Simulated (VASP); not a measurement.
# Ba2MnIn6Te (Fm-3m) in VASP: single point with PBE

Aim: the single point of Ba2MnIn6Te with PBE.

All numbers are computed with VASP 6.6.1; they aren't measurements. Logs are shortened: lines on timing, memory, paths and dates and some standing lists are left out, and cuts for length are marked.

## 1. The cell of the first run

The structure is cubic, space group Fm-3m (No. 225). Conventional cell: a = 9.666 Å, b = 9.666 Å, c = 9.666 Å, α = 90.00°, β = 90.00°, γ = 90.00°. Within 4.5 Å of Ba (site symmetry -43m) lie 12 In at 3.42 Å and 4 Mn at 4.19 Å and 4 Te at 4.19 Å. Mn (site symmetry m-3m) has 6 In at 2.56 Å within 3.4 Å. Te (site symmetry m-3m) has 6 In at 2.27 Å within 3.0 Å. Within 3.0 Å of In (site symmetry 4mm) lie 1 Te at 2.27 Å and 1 Mn at 2.56 Å.

## 2. Single point, PBE

Input file POSCAR:

```
Ba2MnIn6Te
1.0
    0.0000000000      4.8332040000      4.8332040000
    4.8332040000      0.0000000000      4.8332040000
    4.8332040000      4.8332040000      0.0000000000
Ba Mn Te In
2 1 1 6
Direct
    0.2500000000      0.2500000000      0.2500000000
    0.7500000000      0.7500000000      0.7500000000
    0.0000000000      0.0000000000      0.0000000000
    0.5000000000      0.5000000000      0.5000000000
    0.7353500000      0.2646500000      0.2646500000
    0.2646500000      0.7353500000      0.2646500000
    0.2646500000      0.7353500000      0.7353500000
    0.7353500000      0.2646500000      0.7353500000
    0.2646500000      0.2646500000      0.7353500000
    0.7353500000      0.7353500000      0.2646500000
```

Input file INCAR.step1:

```
ALGO = Normal
EDIFF = 1E-6
ENCUT = 400
GGA = PE
GGA_COMPAT = F
ISIF = 2
ISMEAR = 0
LASPH = T
LCHARG = T
LMAXMIX = 4
LORBIT = 11
LREAL = F
LWAVE = F
NBANDS = 70
NEDOS = 2001
NELM = 120
PREC = Accurate
SIGMA = 0.1293
```

Input file KPOINTS.step1:

```
k-points
0
Gamma
  6 6 6
```

Input file INCAR.step2:

```
ALGO = Normal
EDIFF = 1E-6
ENCUT = 400
GGA = PE
GGA_COMPAT = F
ICHARG = 11
ISIF = 2
ISMEAR = -5
LASPH = T
LCHARG = F
LMAXMIX = 4
LORBIT = 11
LREAL = F
LWAVE = F
NEDOS = 1001
NELM = 120
PREC = Accurate
SIGMA = 0.1293
```

Input file KPOINTS.step2:

```
k-points
0
Gamma
  9 9 9
```

Potentials or basis: VASP PAW PBE potentials, release 64 (Ba_sv, Mn_pv, Te, In_d).

Run with:

```
$ cat potpaw_PBE.64/Ba_sv/POTCAR potpaw_PBE.64/Mn_pv/POTCAR potpaw_PBE.64/Te/POTCAR potpaw_PBE.64/In_d/POTCAR > POTCAR
$ cp INCAR.step1 INCAR
$ cp KPOINTS.step1 KPOINTS
$ mpirun -np 1 vasp_std > vasp.out
$ cp INCAR.step2 INCAR
$ cp KPOINTS.step2 KPOINTS
$ mpirun -np 1 vasp_std > vasp.out
```

OUTCAR:

```text
EDIFF = 1E-6
   ENCUT = 400
   GGA = PE
   ICHARG = 11
   ISIF = 2
   ISMEAR = -5
   LASPH = T
   LORBIT = 11
   LREAL = F
   NELM = 120
   PREC = Accurate

 ion  position               nearest neighbor table
   1  0.250  0.250  0.250-   5 3.42   6 3.42   9 3.42   7 3.42   8 3.42   9 3.42   6 3.42   7 3.42
                            10 3.42   5 3.42   8 3.42  10 3.42   4 4.19   4 4.19   4 4.19   4 4.19
   2  0.750  0.750  0.750-   6 3.42   7 3.42   9 3.42   5 3.42   8 3.42   9 3.42   5 3.42   6 3.42
                            10 3.42   7 3.42   8 3.42  10 3.42   4 4.19   4 4.19   4 4.19   4 4.19
   3  0.000  0.000  0.000-   5 2.56   6 2.56   7 2.56   8 2.56   9 2.56  10 2.56
   4  0.500  0.500  0.500-   5 2.27   6 2.27   7 2.27   8 2.27   9 2.27  10 2.27   1 4.19   1 4.19
                             1 4.19   2 4.19   1 4.19   2 4.19   2 4.19   2 4.19
   5  0.735  0.265  0.265-   4 2.27   3 2.56   6 3.22   8 3.22   9 3.22  10 3.22   1 3.42   1 3.42
                             2 3.42   2 3.42   6 3.62   8 3.62   9 3.62  10 3.62
   6  0.265  0.735  0.265-   4 2.27   3 2.56   5 3.22   7 3.22   9 3.22  10 3.22   1 3.42   1 3.42
                             2 3.42   2 3.42   7 3.62   5 3.62   9 3.62  10 3.62
   7  0.265  0.735  0.735-   4 2.27   3 2.56   6 3.22   8 3.22   9 3.22  10 3.22   1 3.42   1 3.42
                             2 3.42   2 3.42   9 3.62   8 3.62  10 3.62   6 3.62
   8  0.735  0.265  0.735-   4 2.27   3 2.56   5 3.22   7 3.22   9 3.22  10 3.22   1 3.42   1 3.42
                             2 3.42   2 3.42   5 3.62   7 3.62  10 3.62   9 3.62
   9  0.265  0.265  0.735-   4 2.27   3 2.56   5 3.22   6 3.22   7 3.22   8 3.22   1 3.42   1 3.42
                             2 3.42   2 3.42   7 3.62   5 3.62   6 3.62   8 3.62
  10  0.735  0.735  0.265-   4 2.27   3 2.56   5 3.22   6 3.22   7 3.22   8 3.22   1 3.42   1 3.42
                             2 3.42   2 3.42   7 3.62   6 3.62   5 3.62   8 3.62

  LATTYP: Found a face centered cubic cell.
 ALAT       =     9.6664080000

  Lattice vectors:

 A1 = (   0.0000000000,   4.8332040000,   4.8332040000)
 A2 = (   4.8332040000,   0.0000000000,   4.8332040000)
 A3 = (   4.8332040000,   4.8332040000,   0.0000000000)

Analysis of symmetry for initial positions (statically):
=====================================================================
 Subroutine PRICEL returns:
 Original cell was already a primitive cell.

 Routine SETGRP: Setting up the symmetry group for a
 face centered cubic supercell.

 Subroutine GETGRP returns: Found 48 space group operations
 (whereof 48 operations were pure point group operations)
 out of a pool of 48 trial point group operations.

The static configuration has the point symmetry O_h .

Analysis of symmetry for dynamics (positions and initial velocities):
=====================================================================
 Subroutine PRICEL returns:
 Original cell was already a primitive cell.

 Routine SETGRP: Setting up the symmetry group for a
 face centered cubic supercell.

 Subroutine GETGRP returns: Found 48 space group operations
[... 156 lines left out ...]
 maximum number of plane-waves:      4128
 NGX is ok and might be reduce to    48

 number of electron     117.0000028 magnetization

 Free energy of the ion-electron system (eV)
  ---------------------------------------------------
  ext. energy  EPLUGINS =         0.00000000
  ---------------------------------------------------
  free energy    TOTEN  =       -15.15542117 eV

  energy without entropy =      -15.15542117  energy(sigma->0) =      -15.15542117

 E-fermi :   8.8681     XC(G=0): -10.8659

 val. band max:        8.8958802913   @ k =  -0.4444   0.2222   0.0000
 cond. band min:       8.7667647320   @ k =   0.3333   0.3333   0.0000
 fundamental gap:     -0.1291155592
 Fermi energy:         8.8681092325

 k-point     1 :       0.0000    0.0000    0.0000
  band No.  band energies     occupation
      1     -38.5782      2.00000
      2     -38.5782      2.00000
      3     -38.5782      2.00000
      4     -18.9869      2.00000
      5     -18.9650      2.00000
      6     -10.0429      2.00000
[... 1741 lines left out ...]
     69      11.6159      0.00000
     70      12.2014      0.00000

 [... further k-points ...]

------------------------ aborting loop because EDIFF is reached ----------------------------------------

  FORCE on cell =-STRESS in cart. coord.  units (eV):
  Direction    XX          YY          ZZ          XY          YZ          ZX
  --------------------------------------------------------------------------------------
  -------------------------------------------------------------------------------------
  Total       59.7507699     59.7507699     59.7507699     -0.0000000      0.0000000      0.0000000
  in kB      423.9539773    423.9539773    423.9539773     -0.0000000      0.0000000      0.0000000
  external PRESSURE =     423.9539773 kB  Pullay stress =       0.0000000 kB

 VOLUME and BASIS-vectors are now :
 -----------------------------------------------------------------------------
  energy-cutoff  :      400.00
  volume of cell :      225.81
      direct lattice vectors                 reciprocal lattice vectors
     0.000000000  4.833204000  4.833204000    -0.103451044  0.103451044  0.103451044
     4.833204000  0.000000000  4.833204000     0.103451044 -0.103451044  0.103451044
     4.833204000  4.833204000  0.000000000     0.103451044  0.103451044 -0.103451044

 POSITION                                       TOTAL-FORCE (eV/Angst)
 -----------------------------------------------------------------------------------
      2.41660      2.41660      2.41660         0.000000     -0.000000     -0.000000
      7.24981      7.24981      7.24981         0.000000      0.000000      0.000000
      0.00000      0.00000      0.00000         0.000000      0.000000     -0.000000
      4.83320      4.83320      4.83320         0.000000      0.000000     -0.000000
      2.55821      4.83320      4.83320        -9.799125      0.000000      0.000000
      4.83320      2.55821      4.83320         0.000000     -9.799125      0.000000
      7.10819      4.83320      4.83320         9.799125      0.000000      0.000000
      4.83320      7.10819      4.83320         0.000000      9.799125      0.000000
      4.83320      4.83320      2.55821         0.000000      0.000000     -9.799125
      4.83320      4.83320      7.10819         0.000000      0.000000      9.799125
 -----------------------------------------------------------------------------------
    total drift:                                0.000000      0.000000     -0.000000

  FREE ENERGIE OF THE ION-ELECTRON SYSTEM (eV)
  ---------------------------------------------------
  free  energy   TOTEN  =       -15.1554211666 eV

  energy  without entropy=      -15.1554211666  energy(sigma->0) =      -15.15542117

 total charge

# of ion       s       p       d       tot
------------------------------------------
    1        2.019   5.569   0.538   8.125
    2        2.019   5.569   0.538   8.125
    3        0.281   6.220   5.365  11.866
    4        1.436   2.402   0.452   4.290
    5        1.021   0.900   9.904  11.825
    6        1.021   0.900   9.904  11.825
    7        1.021   0.900   9.904  11.825
    8        1.021   0.900   9.904  11.825
    9        1.021   0.900   9.904  11.825
   10        1.021   0.900   9.904  11.825
--------------------------------------------------
tot         11.881  25.161  66.314 103.357
```

OUTCAR.step1:

```text
EDIFF = 1E-6
   ENCUT = 400
   GGA = PE
   ISIF = 2
   ISMEAR = 0
   LASPH = T
   LORBIT = 11
[... 1427 lines left out ...]
  free  energy   TOTEN  =       -15.1827951868 eV

  energy  without entropy=      -15.1045390271  energy(sigma->0) =      -15.14366711

 total charge

# of ion       s       p       d       tot
------------------------------------------
    1        2.019   5.568   0.542   8.130
    2        2.019   5.568   0.542   8.130
    3        0.281   6.220   5.317  11.819
    4        1.437   2.402   0.453   4.292
    5        1.022   0.902   9.904  11.828
    6        1.022   0.902   9.904  11.828
    7        1.022   0.902   9.904  11.828
    8        1.022   0.902   9.904  11.828
    9        1.022   0.902   9.904  11.828
   10        1.022   0.902   9.904  11.828
--------------------------------------------------
tot         11.889  25.172  66.276 103.337
```

OSZICAR.step1:

```text
N       E                     dE             d eps       ncg     rms          rms(c)
DAV:   1     0.138000032668E+04    0.13800E+04   -0.46281E+04  2252   0.184E+03
DAV:   2     0.207511639891E+03   -0.11725E+04   -0.11424E+04  2248   0.545E+02
[... 12 lines left out ...]
DAV:  15    -0.151828425148E+02    0.64000E-03   -0.18436E-03  3464   0.186E-01    0.129E-01
DAV:  16    -0.151828430208E+02   -0.50604E-06   -0.10618E-04  3072   0.643E-02    0.115E-01
DAV:  17    -0.151828217798E+02    0.21241E-04   -0.21461E-05  2496   0.164E-02    0.763E-02
DAV:  18    -0.151828000173E+02    0.21763E-04   -0.31457E-05  2336   0.161E-02    0.363E-02
DAV:  19    -0.151827951030E+02    0.49143E-05   -0.11708E-05  2144   0.855E-03    0.209E-02
DAV:  20    -0.151827951868E+02   -0.83828E-07   -0.49677E-07  1408   0.374E-03
   1 F= -.15182795E+02 E0= -.15143667E+02  d E =-.782562E-01
```

It took 21 min on 1 thread of Intel Xeon 8259CL, shared host; peak memory 0.52 GiB.

Results:

| Property | Result |
| --- | --- |
| Valence electrons inside the program's atomic spheres | Ba 8.12; Mn 11.87; Te 4.29; In 11.82 |

Caveat: spin-orbit coupling is left out, which moves the levels of the heavy elements; the run has no spin polarisation. Spin polarisation is off, so any magnetic state and its effect on volume and gap are missing.
